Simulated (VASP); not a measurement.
Here is a VASP 6.6.1 calculation.

POSCAR

```
H
1.0
   10.0000000000      0.0000000000      0.0000000000
    0.0000000000     10.0000000000      0.0000000000
    0.0000000000      0.0000000000     10.0000000000
H
2
Direct
    0.5000000000      0.5000000000      0.4500000000
    0.5000000000      0.5000000000      0.5500000000
```

INCAR.step1

```
ALGO = Normal
EDIFF = 1E-5
ENCUT = 400
GGA = PE
GGA_COMPAT = False
ISIF = 2
ISMEAR = 0
LASPH = True
LCHARG = False
LREAL = False
LWAVE = True
NBANDS = 8
NELM = 120
NELMDL = -8
PREC = Accurate
SIGMA = 0.02
```

Contents of INCAR.step2:

```
ALGO = Normal
EDIFF = 1E-6
ENCUT = 400
GGA = PE
GGA_COMPAT = False
HFSCREEN = 0.2079
ISIF = 2
ISMEAR = 0
ISTART = 1
LASPH = True
LCHARG = False
LHFCALC = True
LREAL = False
LWAVE = False
NBANDS = 8
NELM = 120
PREC = Accurate
PRECFOCK = Normal
SIGMA = 0.02
```

KPOINTS

```
k-points
0
Gamma
  1 1 1
```

Potentials or basis: VASP PAW PBE potentials, release 64 (H).

Launch:

```console
$ cat potpaw_PBE.64/H/POTCAR > POTCAR
$ cp INCAR.step1 INCAR
$ mpirun -np 1 vasp_gam > vasp.out
$ cp INCAR.step2 INCAR
$ mpirun -np 1 vasp_gam > vasp.out
```

What does it give for the gap between the frontier levels?

10.02 eV.

What does it give for the largest force?

4.442 eV/Å.

Forces in eV/Å, atoms in the order of the input:
```
H    0.000  0.000  4.442
H    0.000  0.000 -4.442
```

Caveat: the PAW data sets were made with another functional, which shifts forces and pressure a little.

The HSE06 single point behind this (2 atoms in its input) took 83 s of wall time on one MPI rank of AMD EPYC 7R43 (Zen 3). The host was shared, so the time is rough.
